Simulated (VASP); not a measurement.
# Fe (Fm-3m) in VASP: notebook, part 3 of 3

VASP 6.6.1. Earlier steps stand in the parts before.

### 4 Single point, RPBE

INCAR

```
  ALGO = Normal
  EDIFF = 1E-6
  ENCUT = 520
  GGA = RP
  ISIF = 2
  ISMEAR = -1
  LASPH = True
  LCHARG = True
  LELF = True
  LREAL = False
  LVHAR = True
  LWAVE = False
  NBANDS = 10
  NELM = 100
  PREC = Accurate
  SIGMA = 0.1
```

KPOINTS

```
k-points
0
Gamma
  17 17 17
```

POSCAR

```
Fe
1.0
    0.0000000000      1.8047856539      1.8047856539
    1.8047856539      0.0000000000      1.8047856539
    1.8047856539      1.8047856539      0.0000000000
Fe
1
Direct
    0.0000000000      0.0000000000      0.0000000000
```

Potentials or basis: VASP PAW PBE potentials, release 64 (Fe).

On the command line:

```bash
> cat potpaw_PBE.64/Fe/POTCAR > POTCAR
> mpirun -np 1 vasp_std > vasp.out
```

OUTCAR:

```text
EDIFF = 1E-6
   ENCUT = 520
   GGA = RP
   ISIF = 2
   ISMEAR = -1
   LASPH = True
   LREAL = False
   NELM = 100
   PREC = Accurate

 ion  position               nearest neighbor table
   1  0.000  0.000  0.000-

  LATTYP: Found a face centered cubic cell.
 ALAT       =     3.6095713078

  Lattice vectors:

 A1 = (   0.0000000000,   1.8047856539,   1.8047856539)
 A2 = (   1.8047856539,   0.0000000000,   1.8047856539)
 A3 = (   1.8047856539,   1.8047856539,   0.0000000000)

Analysis of symmetry for initial positions (statically):
=====================================================================
 Subroutine PRICEL returns:
 Original cell was already a primitive cell.

 Routine SETGRP: Setting up the symmetry group for a
 face centered cubic supercell.

 Subroutine GETGRP returns: Found 48 space group operations
 (whereof 48 operations were pure point group operations)
 out of a pool of 48 trial point group operations.

The static configuration has the point symmetry O_h .

Analysis of symmetry for dynamics (positions and initial velocities):
=====================================================================
 Subroutine PRICEL returns:
 Original cell was already a primitive cell.

 Routine SETGRP: Setting up the symmetry group for a
 face centered cubic supercell.

 Subroutine GETGRP returns: Found 48 space group operations
 (whereof 48 operations were pure point group operations)
 out of a pool of 48 trial point group operations.

The dynamic configuration has the point symmetry O_h .

 Subroutine INISYM returns: Found 48 space group operations
 (whereof 48 operations are pure point group operations),
 and found     1 'primitive' translations

----------------------------------------------------------------------------------------

                                     Primitive cell

  volume of cell :      11.7573

  direct lattice vectors                    reciprocal lattice vectors
     0.000000000  1.804785654  1.804785654    -0.277041209  0.277041209  0.277041209
     1.804785654  0.000000000  1.804785654     0.277041209 -0.277041209  0.277041209
     1.804785654  1.804785654  0.000000000     0.277041209  0.277041209 -0.277041209

  length of vectors
     2.552352349  2.552352349  2.552352349     0.479849450  0.479849450  0.479849450

  position of ions in fractional coordinates (direct lattice)
     0.000000000  0.000000000  0.000000000

  ion indices of the primitive-cell ions
   primitive index   ion index
                 1           1

----------------------------------------------------------------------------------------

 KPOINTS: k-points

Automatic generation of k-mesh.
 Grid dimensions read from file:
 generate k-points for:   17   17   17

 Generating k-lattice:

  Cartesian coordinates                     Fractional coordinates (reciprocal lattice)
    -0.016296542  0.016296542  0.016296542     0.058823529  0.000000000  0.000000000
     0.016296542 -0.016296542  0.016296542     0.000000000  0.058823529  0.000000000
     0.016296542  0.016296542 -0.016296542     0.000000000  0.000000000  0.058823529

  Length of vectors
     0.028226438  0.028226438  0.028226438

  Shift w.r.t. Gamma in fractional coordinates (k-lattice)
     0.000000000  0.000000000  0.000000000

 Subroutine IBZKPT returns following result:
 ===========================================

 Found    165 irreducible k-points:

 Following reciprocal coordinates:
            Coordinates               Weight
  0.000000  0.000000  0.000000      1.000000
  0.058824  0.000000  0.000000      8.000000
  0.117647  0.000000  0.000000      8.000000
  0.176471  0.000000  0.000000      8.000000
  0.235294  0.000000  0.000000      8.000000
  0.294118  0.000000  0.000000      8.000000
[... 16 lines left out ...]
 -0.176471  0.058824  0.000000     24.000000
 -0.117647  0.058824  0.000000     24.000000
 [... further k-points ...]
   k-points           NKPTS =    165   k-points in BZ     NKDIM =    165   number of bands    NBANDS=     10
   number of dos      NEDOS =    301   number of ions     NIONS =      1
   total plane-waves  NPLWV =   8000
   dimension x,y,z NGX =    20 NGY =   20 NGZ =   20
   dimension x,y,z NGXF=    40 NGYF=   40 NGZF=   40
   ions per type =               1
   NGX,Y,Z   is equivalent  to a cutoff of  13.03, 13.03, 13.03 a.u.
   NGXF,Y,Z  is equivalent  to a cutoff of  26.05, 26.05, 26.05 a.u.
 SYSTEM =  unknown system
   PREC   = accura    normal or accurate (medium, high low for compatibility)
   ISTART =      0    job   : 0-new  1-cont  2-samecut
   ICHARG =      2    charge: 1-file 2-atom 10-const
   ISPIN  =      1    spin polarized calculation?
   LNONCOLLINEAR =      F non collinear calculations
   LSORBIT =      F    spin-orbit coupling
   LASPH  =      T    aspherical Exc in radial PAW
   ENCUT  =  520.0 eV  38.22 Ry    6.18 a.u.   4.75  4.75  4.75*2*pi/ulx,y,z
   NELM   =    100;   NELMIN=  2; NELMDL= -5     # of ELM steps
   EDIFF  = 0.1E-05   stopping-criterion for ELM
   LREAL  =      F    real-space projection
   EDIFFG = 0.1E-04   stopping-criterion for IOM
   NSW    =      0    number of steps for IOM
   IBRION =     -1    ionic relax: 0-MD 1-quasi-New 2-CG
   NFREE  =      0    steps in history (QN), initial steepest desc. (CG)
   ISIF   =      2    stress and relaxation
   ISYM   =      2    0-nonsym 1-usesym 2-fastsym
   POTIM  = 0.5000    time-step for ionic-motion
   TEBEG  =    0.0;   TEEND  =   0.0 temperature during run
   PSTRESS=    0.0 pullay stress
   NELECT =       8.0000    total number of electrons
   NUPDOWN=      -1.0000    fix difference up-down
   EMIN   =  10.00;   EMAX   =-10.00  energy-range for DOS
   EFERMI =   0.00;   METHOD = LEGACY
   ISMEAR =    -1;   SIGMA  =   0.10  broadening in eV -4-tet -1-fermi 0-gaus
   EFERMI_NEDOS =   21; number of points for ismear=-14 and -15
   IALGO  =     38    algorithm
   IMIX   =      4    mixing-type and parameters
     AMIX     =   0.40;   BMIX     =  1.00
     AMIX_MAG =   1.60;   BMIX_MAG =  1.00
  volume/ion in A,a.u.               =      11.76        79.34
  Fermi-wavevector in a.u.,A,eV,Ry     =   1.439912  2.721039 28.209581  2.073346
  Thomas-Fermi vector in A             =   2.558714
   LORBIT       =      0    0 simple, 1 ext, 2 COOP (PROOUT), +10 PAW based schemes
   GGA     = RP    functional components
   LHFCALC =     F    Hartree Fock is set to
   AEXX    =    0.0000 exact exchange contribution
   IVDW    =     0    specifies the selected vdW correction
   LEPSILON=     F    determine dielectric tensor
   LRPA    =     F    only Hartree local field effects (RPA)
 non-spin polarized calculation
  energy-cutoff  :      520.00
  volume of cell :       11.76
 maximum number of plane-waves:       331
   NGX =  9   NGY =  9   NGZ =  9

 number of electron       8.0000004 magnetization

 Free energy of the ion-electron system (eV)
  ---------------------------------------------------
  ext. energy  EPLUGINS =         0.00000000
  ---------------------------------------------------
  free energy    TOTEN  =        -7.43635877 eV

  energy without entropy =       -7.36388790  energy(sigma->0) =       -7.40012333

 E-fermi :   5.4802     XC(G=0): -12.8845

 val. band max:        5.4741270431   @ k =   0.2353   0.0000   0.0000
 cond. band min:       5.4837919169   @ k =   0.1765   0.0588   0.0000
 fundamental gap:      0.0096648738
 Fermi energy:         5.4801762604

 k-point     1 :       0.0000    0.0000    0.0000
  band No.  band energies     occupation
      1      -2.5733      2.00000
      2       4.1538      2.00000
      3       4.1538      2.00000
      4       4.1538      2.00000
      5       5.4099      1.33769
      6       5.4099      1.33769
      7      27.5725      0.00000
      8      32.1556      0.00000
      9      32.1556      0.00000
     10      32.1556      0.00000

 k-point     2 :       0.0588    0.0000    0.0000
  band No.  band energies     occupation
      1      -2.4411      2.00000
      2       4.1091      2.00000
      3       4.1891      2.00000
      4       4.1891      2.00000
      5       5.3935      1.40814
      6       5.3935      1.40814
      7      27.3438      0.00000
      8      30.5526      0.00000
      9      31.9295      0.00000
     10      31.9295      0.00000
[... 274 lines left out ...]
 k-point    24 :      -0.1176    0.0588    0.0000
  band No.  band energies     occupation
      1      -1.7575      2.00000
      2       3.8876      2.00000
      3       4.3468      1.99998
      4       4.3492      1.99998
      5       5.2344      1.84222
      6       5.4593      1.10406
      7      25.3244      0.00000
      8      27.6550      0.00000
      9      30.7396      0.00000
     10      32.7628      0.00000

 [... further k-points ...]
[... 5 lines left out ...]
  --------------------------------------------------------------------------------------
  -------------------------------------------------------------------------------------
  Total       -1.6775984     -1.6775984     -1.6775984      0.0000000      0.0000000      0.0000000
  in kB     -228.6081397   -228.6081397   -228.6081397      0.0000000      0.0000000      0.0000000
  external PRESSURE =    -228.6081397 kB  Pullay stress =       0.0000000 kB

 VOLUME and BASIS-vectors are now :
 -----------------------------------------------------------------------------
  energy-cutoff  :      520.00
  volume of cell :       11.76
      direct lattice vectors                 reciprocal lattice vectors
     0.000000000  1.804785654  1.804785654    -0.277041209  0.277041209  0.277041209
     1.804785654  0.000000000  1.804785654     0.277041209 -0.277041209  0.277041209
     1.804785654  1.804785654  0.000000000     0.277041209  0.277041209 -0.277041209

 POSITION                                       TOTAL-FORCE (eV/Angst)
 -----------------------------------------------------------------------------------
      0.00000      0.00000      0.00000         0.000000      0.000000     -0.000000
 -----------------------------------------------------------------------------------
    total drift:                               -0.000000     -0.000000     -0.000000

  FREE ENERGIE OF THE ION-ELECTRON SYSTEM (eV)
  ---------------------------------------------------
  free  energy   TOTEN  =        -7.4363587673 eV

  energy  without entropy=       -7.3638878992  energy(sigma->0) =       -7.40012333
```

It took 44 s on 1 thread of AMD EPYC 7R13, shared host; peak memory 0.11 GiB.

What came out:

```
Free energy            : -7.4364 eV
Pressure               : -22.9 GPa
Band gap on the k mesh : zero (band 4 reaches 6.47 eV, above the bottom of band 5 at 4.86 eV)
```

Levels at points of the mesh, in eV from the Fermi level:
```csv
k point,band 1,band 2,band 3,band 4,band 5,band 6,band 7,band 8
"(0.00, 0.00, 0.00)",-8.05,-1.33,-1.33,-1.33,-0.07,-0.07,22.09,26.68
```

Caveat: the PAW data sets were made with another functional, which shifts forces and pressure a little; the run has no spin polarisation. Spin polarisation is off, so any magnetic state and its effect on volume and gap are missing.

### 5 Relaxation of cell and atoms, RPBE

This run uses another cell than the first one, of 11.78 Å³/atom, 1.079 times its volume.

INCAR

```
SYSTEM = Fe
ALGO = Normal ; EDIFF = 1E-7
EDIFFG = -0.01 ; ENCUT = 600
GGA = RP ; IBRION = 2
ISIF = 3 ; ISMEAR = -1
LASPH = .TRUE. ; LCHARG = .FALSE.
LREAL = .FALSE. ; LWAVE = .FALSE.
NELM = 60 ; NSW = 80
PREC = Accurate ; SIGMA = 0.1
```

KPOINTS

```
k-points
0
G
  15 15 15
  0 0 0
```

POSCAR

```
Fe
1.0
    0.0000000000      1.8057818448      1.8057818448
    1.8057818448      0.0000000000      1.8057818448
    1.8057818448      1.8057818448      0.0000000000
Fe
1
Direct
    0.0000000000      0.0000000000      0.0000000000
```

On the command line:

```bash
> cat potpaw_PBE.64/Fe/POTCAR > POTCAR
> mpirun -np 1 vasp_std > vasp.out
```

It took 2 min on 1 thread of AMD EPYC 7R13, shared host; peak memory 0.11 GiB.

It converged, with:

- Free energy: -7.5400 eV
- Relaxed volume: 10.47 Å³/atom
- Relaxed cell: a = 2.456 Å, b = 2.456 Å, c = 2.456 Å, α = 60.00°, β = 60.00°, γ = 60.00°
- Space group after relaxing (to 0.05 Å): Fm-3m (No. 225)
- Energy gained by relaxing: 105.8 meV/atom
- Ionic steps: 7
- Pressure after relaxing: 0.0 GPa
- Band gap on the k mesh: zero (band 4 reaches 7.85 eV, above the bottom of band 5 at 5.87 eV)

Step by step:
| step | energy change (eV) | largest force (eV/Å) | pressure (GPa) | volume (Å³) |
| --- | --- | --- | --- | --- |
| 1 | 0.0000 | 0.0000 | -23.22 | 11.78 |
| 2 | 0.0861 | 0.0000 | 51.18 | 9.10 |
| 3 | -0.1057 | 0.0000 | -0.96 | 10.51 |
| 4 | -0.1058 | 0.0000 | -0.18 | 10.48 |
| 5 | -0.1058 | 0.0000 | 0.44 | 10.46 |
| 6 | -0.1058 | 0.0000 | -0.53 | 10.50 |
| 7 | -0.1058 | 0.0000 | 0.03 | 10.47 |

Final structure:
```
CELL_PARAMETERS angstrom
0.00000 1.73654 1.73654
1.73654 0.00000 1.73654
1.73654 1.73654 0.00000
ATOMIC_POSITIONS crystal
Fe 0.00000 0.00000 0.00000
```

Levels at points of the mesh, in eV from the Fermi level:
```tsv
k point	band 1	band 2	band 3	band 4	band 5	band 6	band 7	band 8
(0.00, 0.00, 0.00)	-8.70	-1.56	-1.56	-1.56	-0.07	-0.07	23.08	28.47
```

Caveat: the PAW data sets were made with another functional, which shifts forces and pressure a little; the run has no spin polarisation. Spin polarisation is off, so any magnetic state and its effect on volume and gap are missing.

### 6 Single point, RPBE

This run uses another cell than the first one, of 10.50 Å³/atom, 0.962 times its volume.

INCAR

```
SYSTEM = Fe
ALGO = Normal
EDIFF = 1E-6
ENCUT = 520
GGA = RP
ISIF = 2
ISMEAR = -1
LASPH = .True.
LCHARG = .True.
LELF = .True.
LREAL = .False.
LVHAR = .True.
LWAVE = .False.
NBANDS = 10
NELM = 80
PREC = Accurate
SIGMA = 0.1
```

KPOINTS

```
k-points
0
Gamma
  25 25 25
  0 0 0
```

POSCAR

```
Fe
1.0
    0.0000000000      1.7378793490      1.7378793490
    1.7378793490      0.0000000000      1.7378793490
    1.7378793490      1.7378793490      0.0000000000
Fe
1
Direct
    0.0000000000      0.0000000000      0.0000000000
```

Potentials or basis: VASP PAW PBE potentials, release 64 (Fe).

On the command line:

```bash
> cat potpaw_PBE.64/Fe/POTCAR > POTCAR
> mpirun -np 1 vasp_std > vasp.out
```

It took 89 s on 1 thread of AMD EPYC 7R13, shared host; peak memory 0.13 GiB.

The run converged. Its results:

```
Free energy            : -7.5390 eV
Pressure               : -0.5 GPa
Band gap on the k mesh : zero (band 4 reaches 7.85 eV, above the bottom of band 5 at 5.85 eV)
```

Levels at points of the mesh, in eV from the Fermi level:
```tsv
k point	band 1	band 2	band 3	band 4	band 5	band 6	band 7	band 8
(0.00, 0.00, 0.00)	-8.69	-1.56	-1.56	-1.56	-0.08	-0.08	23.06	28.43
```

Caveat: the PAW data sets were made with another functional, which shifts forces and pressure a little; the run has no spin polarisation. Spin polarisation is off, so any magnetic state and its effect on volume and gap are missing.

### 7 Single point, RPBE, collinear spin, ferromagnetic start

This run uses another cell than the first one, of 12.46 Å³/atom, 1.141 times its volume.

INCAR

```
SYSTEM = Fe
PREC = Accurate
ENCUT = 520
EDIFF = 1E-7
ISMEAR = -1
SIGMA = 0.05
LREAL = .FALSE.
LASPH = .TRUE.
NELM = 150
ALGO = Normal
ISIF = 2
LWAVE = .FALSE.
LCHARG = .FALSE.
ISPIN = 2
MAGMOM = 2.709
LORBIT = 11
LMAXMIX = 4
GGA = RP
NBANDS = 14
```

KPOINTS

```
regular mesh
0
G
  24 24 24
  0 0 0
```

POSCAR

```
Fe
1.0
    0.0000000000      1.8401180091      1.8401180091
    1.8401180091      0.0000000000      1.8401180091
    1.8401180091      1.8401180091      0.0000000000
Fe
1
Direct
    0.0000000000      0.0000000000      0.0000000000
```

On the command line:

```bash
> cat potpaw_PBE.64/Fe/POTCAR > POTCAR
> mpirun -np 1 vasp_std > vasp.out
```

It took 99 s on 1 thread of Intel Xeon Platinum 8488C (Sapphire Rapids), shared host; peak memory 0.22 GiB.

The run converged. Its results:

- Free energy: -7.6375 eV
- Pressure: -0.2 GPa
- Net moment: 2.65 μB per cell
- Site moments: Fe +2.65 μB
- Valence electrons inside the program's atomic spheres: Fe 7.08

Levels at points of the mesh, in eV from the Fermi level:
Spin up:
| k point | band 3 | band 4 | band 5 | band 6 | band 7 | band 8 |
| --- | --- | --- | --- | --- | --- | --- |
| (0.00, 0.00, 0.00) | -2.52 | -2.52 | -1.63 | -1.63 | 21.40 | 25.22 |
| (0.50, 0.00, 0.00) | -2.68 | -0.75 | -0.75 | -0.18 | 5.61 | 20.05 |
| (0.50, 0.50, 0.00) | -0.90 | -0.48 | -0.48 | 2.36 | 8.78 | 13.67 |
Spin down:
| k point | band 1 | band 2 | band 3 | band 4 | band 5 | band 6 | band 7 | band 8 |
| --- | --- | --- | --- | --- | --- | --- | --- | --- |
| (0.00, 0.00, 0.00) | -8.05 | -0.05 | -0.05 | -0.05 | 1.52 | 1.52 | 20.90 | 25.55 |
| (0.50, 0.00, 0.00) | -3.35 | -0.13 | 0.00 | 0.00 | 2.25 | 2.25 | 7.31 | 19.58 |
| (0.50, 0.50, 0.00) | -3.03 | -2.31 | 2.36 | 2.36 | 2.38 | 2.51 | 10.33 | 14.08 |

Caveat: the PAW data sets were made with another functional, which shifts forces and pressure a little.

### 8 Summary

| task | spin | cell | k mesh | cutoff (eV) | smearing | gap on the mesh (eV) | pressure (GPa) |
| --- | --- | --- | --- | --- | --- | --- | --- |
| single point | off | a = 2.490 Å, angles 60.0°, 1 atom | 17 × 17 × 17 | 520 | fermi-dirac 0.1 eV | none | -9.7 |
| single point | off | a = 2.522 Å, angles 60.0°, 1 atom | 17 × 17 × 17 | 520 | fermi-dirac 0.1 eV | none | -17.0 |
| single point | off | a = 2.552 Å, angles 60.0°, 1 atom | 17 × 17 × 17 | 520 | fermi-dirac 0.1 eV | none | -22.9 |
| relaxation of cell and atoms | off | relaxed from a = 2.554 Å, angles 60.0°, 1 atom | 15 × 15 × 15 | 600 | fermi-dirac 0.1 eV | none | 0.0 |
| single point | off | a = 2.458 Å, angles 60.0°, 1 atom | 25 × 25 × 25 | 520 | fermi-dirac 0.1 eV | none | -0.5 |
| single point | collinear, ferromagnetic start | a = 2.602 Å, angles 60.0°, 1 atom | 24 × 24 × 24 | 520 | fermi-dirac 0.05 eV | none | -0.2 |

Alike in all rows: level RPBE; potentials or basis VASP PAW PBE potentials, release 64 (Fe).

Caveats: the PAW data sets were made with another functional, which shifts forces and pressure a little.

Absolute energies hang on the potentials; compare differences alone.
